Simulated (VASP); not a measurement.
# HfSiO4 (P4/mmm) in VASP: a series of runs

HfSiO4 is run at these levels: PBE; tasks: single point, relaxation of cell and atoms.

Everything below comes from runs of VASP 6.6.1. Logs are shortened: lines on timing, memory, paths and dates and some standing lists are left out, and cuts for length are marked.

### Step 1. The cell of the first run

It takes space group P4/mmm (No. 123, tetragonal). Conventional cell: a = 3.206 Å, b = 3.206 Å, c = 6.214 Å, α = 90.00°, β = 90.00°, γ = 90.00°. Within 3.3 Å of Hf (site symmetry 4/mmm) lie 8 O at 2.53 Å and 4 Hf at 3.21 Å. Within 2.1 Å of Si (site symmetry 4/mmm) lie 6 O at 1.60 to 1.99 Å. Within 2.6 Å of O (site symmetry 4mm) lie 1 Si at 1.99 Å and 5 O at 2.23 to 2.56 Å and 4 Hf at 2.53 Å. O (site symmetry mmm) has 2 Si at 1.60 Å within 2.1 Å.

The cell was generated, and may not be a known phase.

### Step 2. Single point, PBE

The input, INCAR:

```
SYSTEM = HfSiO4
ALGO = Normal ; EDIFF = 1E-6
ENCUT = 520 ; GGA = PE
ISIF = 2 ; ISMEAR = 0
LASPH = .True. ; LCHARG = .True.
LELF = .True. ; LREAL = .False.
LVHAR = .True. ; LWAVE = .False.
NBANDS = 28 ; NELM = 60
PREC = Accurate ; SIGMA = 0.1
```

The input, KPOINTS:

```
k-points
0
Gamma
  12 12 6
  0 0 0
```

The input, POSCAR:

```
HfSiO4
1.0
    3.2061914878      0.0000000000      0.0000000000
    0.0000000000      3.2061914878      0.0000000000
    0.0000000000      0.0000000000      6.2143358790
Hf Si O
1 1 4
Direct
    0.5000000000      0.5000000000      0.5000000000
    0.0000000000      0.0000000000      0.0000000000
    0.0000000000      0.0000000000      0.6796176412
    0.0000000000      0.0000000000      0.3203823588
    0.5000000000      0.0000000000      0.0000000000
    0.0000000000      0.5000000000      0.0000000000
```

Potentials or basis: VASP PAW PBE potentials, release 64 (Hf_pv, Si, O).

Launch:

```bash
> cat potpaw_PBE.64/Hf_pv/POTCAR potpaw_PBE.64/Si/POTCAR potpaw_PBE.64/O/POTCAR > POTCAR
> mpirun -np 1 vasp_std > vasp.out
```

OUTCAR:

```text
SYSTEM = HfSiO4
   EDIFF = 1E-6
   ENCUT = 520
   GGA = PE
   ISIF = 2
   ISMEAR = 0
   LASPH = .True.
   LREAL = .False.
   NELM = 60
   PREC = Accurate

 ion  position               nearest neighbor table
   1  0.500  0.500  0.500-   3 2.53   4 2.53   3 2.53   4 2.53   3 2.53   4 2.53   3 2.53   4 2.53

   2  0.000  0.000  0.000-   5 1.60   6 1.60   6 1.60   5 1.60   3 1.99   4 1.99
   3  0.000  0.000  0.680-   2 1.99   1 2.53   1 2.53   1 2.53   1 2.53
   4  0.000  0.000  0.320-   2 1.99   1 2.53   1 2.53   1 2.53   1 2.53
   5  0.500  0.000  0.000-   2 1.60   2 1.60
   6  0.000  0.500  0.000-   2 1.60   2 1.60

  LATTYP: Found a simple tetragonal cell.
 ALAT       =     3.2061914878
 C/A-ratio  =     1.9382297978

  Lattice vectors:

 A1 = (   3.2061914878,   0.0000000000,   0.0000000000)
 A2 = (   0.0000000000,   3.2061914878,   0.0000000000)
 A3 = (   0.0000000000,   0.0000000000,   6.2143358790)

Analysis of symmetry for initial positions (statically):
=====================================================================
 Subroutine PRICEL returns:
 Original cell was already a primitive cell.

 Routine SETGRP: Setting up the symmetry group for a
 simple tetragonal supercell.

 Subroutine GETGRP returns: Found 16 space group operations
 (whereof 16 operations were pure point group operations)
 out of a pool of 16 trial point group operations.

The static configuration has the point symmetry D_4h.

Analysis of symmetry for dynamics (positions and initial velocities):
=====================================================================
 Subroutine PRICEL returns:
 Original cell was already a primitive cell.

 Routine SETGRP: Setting up the symmetry group for a
 simple tetragonal supercell.

 Subroutine GETGRP returns: Found 16 space group operations
 (whereof 16 operations were pure point group operations)
 out of a pool of 16 trial point group operations.

The dynamic configuration has the point symmetry D_4h.

 Subroutine INISYM returns: Found 16 space group operations
 (whereof 16 operations are pure point group operations),
 and found     1 'primitive' translations

[... 93 lines left out ...]
   PREC   = accura    normal or accurate (medium, high low for compatibility)
   ISTART =      0    job   : 0-new  1-cont  2-samecut
   ICHARG =      2    charge: 1-file 2-atom 10-const
   ISPIN  =      1    spin polarized calculation?
   LNONCOLLINEAR =      F non collinear calculations
   LSORBIT =      F    spin-orbit coupling
   LASPH  =      T    aspherical Exc in radial PAW
   ENCUT  =  520.0 eV  38.22 Ry    6.18 a.u.   5.96  5.96 11.55*2*pi/ulx,y,z
   NELM   =     60;   NELMIN=  2; NELMDL= -5     # of ELM steps
   EDIFF  = 0.1E-05   stopping-criterion for ELM
   LREAL  =      F    real-space projection
[... 7 lines left out ...]
   TEBEG  =    0.0;   TEEND  =   0.0 temperature during run
   PSTRESS=    0.0 pullay stress
   NELECT =      38.0000    total number of electrons
   NUPDOWN=      -1.0000    fix difference up-down
   EMIN   =  10.00;   EMAX   =-10.00  energy-range for DOS
   EFERMI =   0.00;   METHOD = LEGACY
   ISMEAR =     0;   SIGMA  =   0.10  broadening in eV -4-tet -1-fermi 0-gaus
   EFERMI_NEDOS =   21; number of points for ismear=-14 and -15
   IALGO  =     38    algorithm
   IMIX   =      4    mixing-type and parameters
     AMIX     =   0.40;   BMIX     =  1.00
     AMIX_MAG =   1.60;   BMIX_MAG =  1.00
  volume/ion in A,a.u.               =      10.65        71.85
  Fermi-wavevector in a.u.,A,eV,Ry     =   1.376823  2.601818 25.791774  1.895642
  Thomas-Fermi vector in A             =   2.502033
   LORBIT       =      0    0 simple, 1 ext, 2 COOP (PROOUT), +10 PAW based schemes
   GGA     = PE    functional components
   LHFCALC =     F    Hartree Fock is set to
   AEXX    =    0.0000 exact exchange contribution
   IVDW    =     0    specifies the selected vdW correction
   LEPSILON=     F    determine dielectric tensor
   LRPA    =     F    only Hartree local field effects (RPA)
 non-spin polarized calculation
 Gauss-broadening in eV      SIGMA  =   0.10
  energy-cutoff  :      520.00
  volume of cell :       63.88
 maximum number of plane-waves:      1750
 NGX is ok and might be reduce to    24
   NGX = 11   NGY = 11   NGZ = 23

 number of electron      37.9999985 magnetization

 Free energy of the ion-electron system (eV)
  ---------------------------------------------------
  ext. energy  EPLUGINS =         0.00000000
  ---------------------------------------------------
  free energy    TOTEN  =       -46.63662486 eV

  energy without entropy =      -46.62548246  energy(sigma->0) =      -46.63105366

 E-fermi :   5.6474     XC(G=0): -11.3267

 val. band max:        5.6459835051   @ k =   0.2500   0.0833   0.1667
 cond. band min:       5.6614122351   @ k =   0.2500   0.0833   0.3333
 fundamental gap:      0.0154287299
 Fermi energy:         5.6473908005

 k-point     1 :       0.0000    0.0000    0.0000
  band No.  band energies     occupation
      1     -27.4625      2.00000
      2     -26.9014      2.00000
      3     -26.9014      2.00000
      4     -15.9696      2.00000
      5     -13.0801      2.00000
      6     -12.2516      2.00000
[... 733 lines left out ...]
     27      15.4799      0.00000
     28      15.5808      0.00000

 [... further k-points ...]

------------------------ aborting loop because EDIFF is reached ----------------------------------------

  FORCE on cell =-STRESS in cart. coord.  units (eV):
  Direction    XX          YY          ZZ          XY          YZ          ZX
  --------------------------------------------------------------------------------------
  -------------------------------------------------------------------------------------
  Total       -0.3359063     -0.3359063     -0.2113086      0.0000000      0.0000000      0.0000000
  in kB       -8.4247130     -8.4247130     -5.2997350      0.0000000      0.0000000      0.0000000
  external PRESSURE =      -7.3830537 kB  Pullay stress =       0.0000000 kB

 VOLUME and BASIS-vectors are now :
 -----------------------------------------------------------------------------
  energy-cutoff  :      520.00
  volume of cell :       63.88
      direct lattice vectors                 reciprocal lattice vectors
     3.206191488  0.000000000  0.000000000     0.311896530  0.000000000  0.000000000
     0.000000000  3.206191488  0.000000000     0.000000000  0.311896530  0.000000000
     0.000000000  0.000000000  6.214335879     0.000000000  0.000000000  0.160918241

 POSITION                                       TOTAL-FORCE (eV/Angst)
 -----------------------------------------------------------------------------------
      1.60310      1.60310      3.10717         0.000000      0.000000      0.000000
      0.00000      0.00000      0.00000         0.000000      0.000000      0.000000
      0.00000      0.00000      4.22337        -0.000000      0.000000     -0.060534
      0.00000      0.00000      1.99096         0.000000     -0.000000      0.060534
      1.60310      0.00000      0.00000         0.000000      0.000000      0.000000
      0.00000      1.60310      0.00000         0.000000      0.000000      0.000000
 -----------------------------------------------------------------------------------
    total drift:                                0.000000      0.000000     -0.000000

  FREE ENERGIE OF THE ION-ELECTRON SYSTEM (eV)
  ---------------------------------------------------
  free  energy   TOTEN  =       -46.6366248615 eV

  energy  without entropy=      -46.6254824574  energy(sigma->0) =      -46.63105366
```

OSZICAR:

```text
N       E                     dE             d eps       ncg     rms          rms(c)
DAV:   1     0.188853445843E+03    0.18885E+03   -0.21372E+04  6304   0.131E+03
DAV:   2    -0.480223778314E+02   -0.23688E+03   -0.22818E+03  7680   0.315E+02
DAV:   3    -0.588773070200E+02   -0.10855E+02   -0.10802E+02  7572   0.636E+01
DAV:   4    -0.589647612711E+02   -0.87454E-01   -0.87392E-01  7588   0.635E+00
DAV:   5    -0.589656113892E+02   -0.85012E-03   -0.85007E-03  7500   0.599E-01    0.270E+01
DAV:   6    -0.470696003300E+02    0.11896E+02   -0.35824E+01  6880   0.335E+01    0.266E+01
DAV:   7    -0.467930285148E+02    0.27657E+00   -0.22309E+00  7104   0.854E+00    0.204E+01
DAV:   8    -0.467778179158E+02    0.15211E-01   -0.83691E-01  6884   0.514E+00    0.340E+00
DAV:   9    -0.467424332956E+02    0.35385E-01   -0.75169E-01  6832   0.457E+00    0.211E+00
DAV:  10    -0.466386765240E+02    0.10376E+00   -0.18780E-01  6880   0.292E+00    0.120E+00
DAV:  11    -0.466385895592E+02    0.86965E-04   -0.20422E-02  7116   0.812E-01    0.380E-01
DAV:  12    -0.466400882789E+02   -0.14987E-02   -0.14544E-02  7056   0.787E-01    0.481E-01
DAV:  13    -0.466365788108E+02    0.35095E-02   -0.44032E-03  7676   0.487E-01    0.562E-02
DAV:  14    -0.466368336277E+02   -0.25482E-03   -0.35537E-04  7464   0.146E-01    0.127E-01
DAV:  15    -0.466366502639E+02    0.18336E-03   -0.13182E-04  6932   0.741E-02    0.519E-02
DAV:  16    -0.466366221775E+02    0.28086E-04   -0.72439E-05  7340   0.555E-02    0.210E-02
DAV:  17    -0.466366248477E+02   -0.26702E-05   -0.63438E-06  6920   0.156E-02    0.150E-02
DAV:  18    -0.466366248615E+02   -0.13777E-07   -0.17093E-06  5260   0.798E-03
   1 F= -.46636625E+02 E0= -.46631054E+02  d E =-.111424E-01
```

stdout:

```text
POSCAR found type information on POSCAR HfSiO
 POSCAR found :  3 types and       6 ions
 scaLAPACK will be used
 LDA part: xc-table for (Slater+PW92), standard interpolation
 POSCAR, INCAR and KPOINTS ok, starting setup
 FFT: planning ... GRIDC
 FFT: planning ... GRID_SOFT
 FFT: planning ... GRID
 WAVECAR not read
 entering main loop
```

It took 86 s on 1 thread of AMD EPYC 9R45 (Zen 5), shared host; peak memory 0.27 GiB.

What came out:

```
Free energy            : -46.6366 eV
Pressure               : -0.7 GPa
Largest force          : 0.061 eV/Å
Band gap on the k mesh : zero (bands 19 and 20 overlap by 1.99 eV)
```

Forces in eV/Å, atoms in the order of the input:
```
Hf   0.000  0.000  0.000
Si   0.000  0.000  0.000
O    0.000  0.000 -0.061
O    0.000  0.000  0.061
O    0.000  0.000  0.000
O    0.000  0.000  0.000
```

Stress tensor (GPa, compression positive):
```
-0.84  0.00  0.00
 0.00 -0.84  0.00
 0.00  0.00 -0.53
```

Levels at points of the mesh, in eV from the Fermi level:
| k point | band 15 | band 16 | band 17 | band 18 | band 19 | band 20 | band 21 | band 22 | band 23 | band 24 |
| --- | --- | --- | --- | --- | --- | --- | --- | --- | --- | --- |
| (0.00, 0.00, 0.00) | -3.13 | -1.80 | -1.49 | -0.81 | -0.78 | -0.78 | 0.76 | 1.62 | 3.22 | 3.74 |
| (0.50, 0.00, 0.00) | -2.75 | -2.73 | -2.58 | -1.74 | -1.33 | 0.31 | 1.67 | 2.26 | 2.84 | 4.22 |
| (0.50, 0.50, 0.00) | -3.44 | -2.96 | -2.19 | -2.19 | 1.11 | 1.55 | 3.57 | 3.77 | 3.77 | 4.82 |
| (0.00, 0.00, 0.50) | -3.09 | -2.74 | -2.08 | -1.17 | -0.78 | -0.78 | 1.24 | 2.29 | 3.23 | 3.77 |
| (0.50, 0.00, 0.50) | -2.76 | -2.53 | -2.34 | -2.14 | -2.13 | 0.63 | 1.26 | 2.31 | 2.84 | 4.11 |
| (0.50, 0.50, 0.50) | -3.44 | -2.16 | -2.16 | -1.75 | 1.11 | 1.13 | 3.26 | 3.75 | 3.75 | 4.82 |

Caveat: spin-orbit coupling is left out, which moves the levels of the heavy elements.

### Step 3. Relaxation of cell and atoms, PBE

This run uses another cell than the first one, of 10.48 Å³/atom.

The input, INCAR:

```
ALGO = Normal ; EDIFF = 1E-6
EDIFFG = -0.04 ; ENCUT = 600
GGA = PE ; IBRION = 2
ISIF = 3 ; ISMEAR = 0
LASPH = T ; LCHARG = F
LREAL = F ; LWAVE = F
NELM = 80 ; NSW = 90
PREC = Accurate ; SIGMA = 0.1
```

The input, KPOINTS:

```
k-points
0
Gamma
  6 6 4
```

The input, POSCAR:

```
HfSiO4
1.0
    3.3098542200      0.0000000000      0.0000000000
    0.0000000000      3.3098542200      0.0000000000
    0.0000000000      0.0000000000      5.7400321100
Hf Si O
1 1 4
Direct
    0.5000000000      0.5000000000      0.5000000000
    0.0000000000      0.0000000000      0.0000000000
    0.0000000000      0.0000000000      0.7185918700
    0.0000000000      0.0000000000      0.2814081300
    0.5000000000      0.0000000000      0.0000000000
    0.0000000000      0.5000000000      0.0000000000
```

Potentials or basis: VASP PAW PBE potentials, release 64 (Hf_pv, Si, O).

Launch:

```bash
> cat potpaw_PBE.64/Hf_pv/POTCAR potpaw_PBE.64/Si/POTCAR potpaw_PBE.64/O/POTCAR > POTCAR
> mpirun -np 1 vasp_std > vasp.out
```

It took 3.2 min on 1 thread of AMD EPYC 9R45 (Zen 5), shared host; peak memory 0.21 GiB.

It converged, with:

```
Free energy                           : -46.6751 eV
Relaxed volume                        : 10.57 Å³/atom
Relaxed cell                          : a = 3.199 Å, b = 3.199 Å, c = 6.200 Å, α = 90.00°, β = 90.00°, γ = 90.00°
Space group after relaxing (to 0.1 Å) : P4/mmm (No. 123)
Energy gained by relaxing             : 340.1 meV/atom
Ionic steps                           : 12
Pressure after relaxing               : 0.4 GPa
Largest force after relaxing          : 0.031 eV/Å
Band gap on the k mesh                : zero (bands 19 and 20 overlap by 1.90 eV)
```

Forces in eV/Å, atoms in the order of the input:
```
Hf   0.000  0.000  0.000
Si   0.000  0.000  0.000
O    0.000  0.000  0.031
O    0.000  0.000 -0.031
O    0.000  0.000  0.000
O    0.000  0.000  0.000
```

Stress tensor (GPa, compression positive):
```
0.44 0.00 0.00
0.00 0.44 0.00
0.00 0.00 0.24
```

The path:
```csv
step,energy change (eV),largest force (eV/Å),pressure (GPa),volume (Å³)
1,0.0000,8.7244,9.79,62.88
2,-0.3615,6.9842,-8.19,68.61
3,-1.8365,0.5991,-10.00,65.61
4,-1.8408,0.3708,-9.77,65.51
5,-1.8419,0.1965,-9.58,65.43
6,-1.9318,0.0952,11.86,60.39
7,-2.0181,0.1283,2.04,62.37
8,-2.0363,0.1718,0.86,63.06
9,-2.0375,0.2844,0.37,63.32
10,-2.0404,0.0027,-0.65,63.72
11,-2.0405,0.0394,-0.53,63.67
12,-2.0407,0.0311,0.38,63.44
```

Final structure:
```yaml
crystal:
  lattice:
    - [3.19872, 0.00000, 0.00000]
    - [0.00000, 3.19872, 0.00000]
    - [0.00000, 0.00000, 6.20008]
  atoms:
    - { symbol: Hf, position: [0.50000, 0.50000, 0.50000] }
    - { symbol: Si, position: [0.00000, 0.00000, 0.00000] }
    - { symbol: O, position: [0.00000, 0.00000, 0.67944] }
    - { symbol: O, position: [0.00000, 0.00000, 0.32056] }
    - { symbol: O, position: [0.50000, 0.00000, 0.00000] }
    - { symbol: O, position: [0.00000, 0.50000, 0.00000] }
```

Levels at points of the mesh, in eV from the Fermi level:
| k point | band 15 | band 16 | band 17 | band 18 | band 19 | band 20 | band 21 | band 22 | band 23 |
| --- | --- | --- | --- | --- | --- | --- | --- | --- | --- |
| (0.00, 0.00, 0.00) | -3.19 | -1.81 | -1.71 | -1.02 | -1.02 | -0.90 | 0.72 | 1.65 | 3.27 |
| (0.50, 0.00, 0.00) | -3.01 | -2.97 | -2.63 | -1.88 | -1.43 | 0.29 | 1.66 | 2.27 | 2.86 |
| (0.50, 0.50, 0.00) | -3.67 | -3.02 | -2.36 | -2.36 | 0.87 | 1.51 | 3.62 | 3.79 | 3.79 |
| (0.00, 0.00, 0.50) | -3.14 | -2.79 | -2.17 | -1.30 | -1.02 | -1.02 | 1.21 | 2.30 | 3.27 |
| (0.50, 0.00, 0.50) | -3.02 | -2.76 | -2.39 | -2.30 | -2.21 | 0.60 | 1.25 | 2.31 | 2.86 |
| (0.50, 0.50, 0.50) | -3.67 | -2.32 | -2.32 | -1.81 | 0.87 | 1.09 | 3.30 | 3.78 | 3.78 |

Caveat: spin-orbit coupling is left out, which moves the levels of the heavy elements.

### Step 4. Relaxation of cell and atoms, PBE

The input, INCAR:

```
PREC = Accurate ; ENCUT = 600
EDIFF = 1E-7 ; ISMEAR = 0
SIGMA = 0.1 ; LREAL = False
LASPH = True ; NELM = 100
ALGO = Normal ; ISIF = 3
LWAVE = False ; LCHARG = False
GGA = PE ; IBRION = 2
NSW = 100 ; EDIFFG = -0.01
```

The input, KPOINTS:

```
Automatic mesh
0
Gamma
  12 12 6
```

The input, POSCAR:

```
HfSiO4
1.0
    3.2061139150      0.0000000000      0.0000000000
    0.0000000000      3.2061139150      0.0000000000
    0.0000000000      0.0000000000      6.2056830968
Hf Si O
1 1 4
Direct
    0.5000000000      0.5000000000      0.5000000000
    0.0000000000      0.0000000000      0.0000000000
    0.0000000000      0.0000000000      0.6800516464
    0.0000000000      0.0000000000      0.3199483536
    0.5000000000      0.0000000000      0.0000000000
    0.0000000000      0.5000000000      0.0000000000
```

Launch:

```bash
> cat potpaw_PBE.64/Hf_pv/POTCAR potpaw_PBE.64/Si/POTCAR potpaw_PBE.64/O/POTCAR > POTCAR
> mpirun -np 1 vasp_std > vasp.out
```

Wall time 5.2 min (1 thread of AMD EPYC 9R45 (Zen 5), shared host); peak memory 0.32 GiB.

It converged, with:

```yaml
Free_energy: -46.6491 eV
Relaxed_volume: 10.59 Å³/atom
Relaxed_cell: a = 3.202 Å, b = 3.202 Å, c = 6.200 Å, α = 90.00°, β = 90.00°, γ = 90.00°
Space_group_after_relaxing_to_0.1_Å: P4/mmm (No. 123)
Energy_gained_by_relaxing: 0.2 meV/atom
Ionic_steps: 5
Pressure_after_relaxing: 0.0 GPa
Band_gap_on_the_k_mesh: zero (bands 19 and 20 overlap by 2.00 eV)
```

Stress tensor (GPa, compression positive):
```
-0.03  0.00  0.00
 0.00 -0.03  0.00
 0.00  0.00  0.10
```

Step by step:
```
step  energy change (eV)  largest force (eV/Å)  pressure (GPa)  volume (Å³)
   1              0.0000                0.1223           -0.78        63.79
   2             -0.0003                0.0409            0.92        63.32
   3             -0.0010                0.0346            0.14        63.53
   4             -0.0011                0.0212           -0.05        63.59
   5             -0.0011                0.0002            0.01        63.56
```

Final structure:
```yaml
crystal:
  lattice:
    - [3.20188, 0.00000, 0.00000]
    - [0.00000, 3.20188, 0.00000]
    - [0.00000, 0.00000, 6.20019]
  atoms:
    - { symbol: Hf, position: [0.50000, 0.50000, 0.50000] }
    - { symbol: Si, position: [0.00000, 0.00000, 0.00000] }
    - { symbol: O, position: [0.00000, 0.00000, 0.67935] }
    - { symbol: O, position: [0.00000, 0.00000, 0.32065] }
    - { symbol: O, position: [0.50000, 0.00000, 0.00000] }
    - { symbol: O, position: [0.00000, 0.50000, 0.00000] }
```

Levels at points of the mesh, in eV from the Fermi level:
```tsv
k point	band 15	band 16	band 17	band 18	band 19	band 20	band 21	band 22	band 23
(0.00, 0.00, 0.00)	-3.15	-1.82	-1.50	-0.80	-0.79	-0.79	0.77	1.65	3.24
(0.50, 0.00, 0.00)	-2.76	-2.74	-2.59	-1.75	-1.32	0.32	1.68	2.27	2.86
(0.50, 0.50, 0.00)	-3.45	-2.95	-2.20	-2.20	1.11	1.56	3.60	3.80	3.80
(0.00, 0.00, 0.50)	-3.10	-2.73	-2.09	-1.18	-0.79	-0.79	1.25	2.31	3.24
(0.50, 0.00, 0.50)	-2.78	-2.54	-2.35	-2.14	-2.13	0.64	1.27	2.32	2.86
(0.50, 0.50, 0.50)	-3.45	-2.17	-2.17	-1.74	1.11	1.14	3.29	3.78	3.78
```

Caveat: spin-orbit coupling is left out, which moves the levels of the heavy elements.

### Step 5. Summary

| task | cell | k mesh | cutoff (eV) | gap on the mesh (eV) | pressure (GPa) | relaxed volume (Å³/atom) | largest force (eV/Å) |
| --- | --- | --- | --- | --- | --- | --- | --- |
| single point | a = 3.206, b = 3.206, c = 6.214 Å, 6 atoms, atomic positions A | 12 × 12 × 6 | 520 | none | -0.7 | - | 0.06 |
| relaxation of cell and atoms | relaxed from a = 3.310, b = 3.310, c = 5.740 Å, 6 atoms, atomic positions B | 6 × 6 × 4 | 600 | none | 0.4 | 10.57 | 0.03 |
| relaxation of cell and atoms | relaxed from a = 3.206, b = 3.206, c = 6.206 Å, 6 atoms, atomic positions C | 12 × 12 × 6 | 600 | none | 0.0 | 10.59 | - |

Alike in all rows: level PBE; potentials or basis VASP PAW PBE potentials, release 64 (Hf_pv, Si, O); no spin polarisation; smearing gaussian 0.1 eV.

Caveats: spin-orbit coupling is left out, which moves the levels of the heavy elements.

Total energies depend on the potentials used, so only differences within one code and one set of settings carry meaning.

The gap in the log of VASP goes by the Fermi energy; the results here count the filled bands.